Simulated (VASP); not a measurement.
A run of VASP 6.6.1 is set up as follows.

File INCAR:

```
PREC = Accurate
ENCUT = 600
EDIFF = 1E-6
ISMEAR = 0
SIGMA = 0.1
LREAL = False
LASPH = True
NELM = 100
ALGO = Normal
ISIF = 3
LWAVE = False
LCHARG = False
GGA = PE
IBRION = 2
NSW = 100
EDIFFG = -0.01
```

Contents of KPOINTS:

```
Automatic mesh
0
Gamma
  10 10 4
```

Contents of POSCAR:

```
HPb2
1.0
    3.7108921504      0.0000000000      0.0000000000
    0.0000000000      3.7108921504      0.0000000000
    0.0000000000      0.0000000000     10.7014106066
H Pb
2 4
Direct
    0.0000000000      0.0000000000      0.0000000000
    0.5000000000      0.5000000000      0.5000000000
    0.0000000000      0.5000000000      0.1250000000
    0.0000000000      0.5000000000      0.6250000000
    0.5000000000      0.0000000000      0.3750000000
    0.5000000000      0.0000000000      0.8750000000
```

Potentials or basis: VASP PAW PBE potentials, release 64 (H, Pb_d).

Launch:

```sh
$ cat potpaw_PBE.64/H/POTCAR potpaw_PBE.64/Pb_d/POTCAR > POTCAR
$ mpirun -np 1 vasp_std > vasp.out
```

Q: Predict the space group after relaxing (to 0.1 Å).

A: P4_2/nmc (No. 137).

Q: Predict the band gap on the k mesh.

A: Zero (bands 29 and 30 overlap by 4.26 eV).

Q: Estimate the relaxed cell.

A: a = 3.582 Å, b = 3.582 Å, c = 11.075 Å, α = 90.00°, β = 90.00°, γ = 90.00°.

Forces on the atoms (eV/Å):
```
H    0.000  0.000  0.000
H    0.000  0.000  0.000
Pb   0.000  0.000 -0.008
Pb   0.000  0.000 -0.008
Pb   0.000  0.000  0.008
Pb   0.000  0.000  0.008
```

Caveat: spin-orbit coupling is left out, which moves the levels of the heavy elements.

Time and hardware: the PBE cell relaxation behind this (6 atoms in its input) took 69 min (wall time) on one MPI rank of Intel Xeon 8259CL. The host was shared with other jobs, which can slow a run.
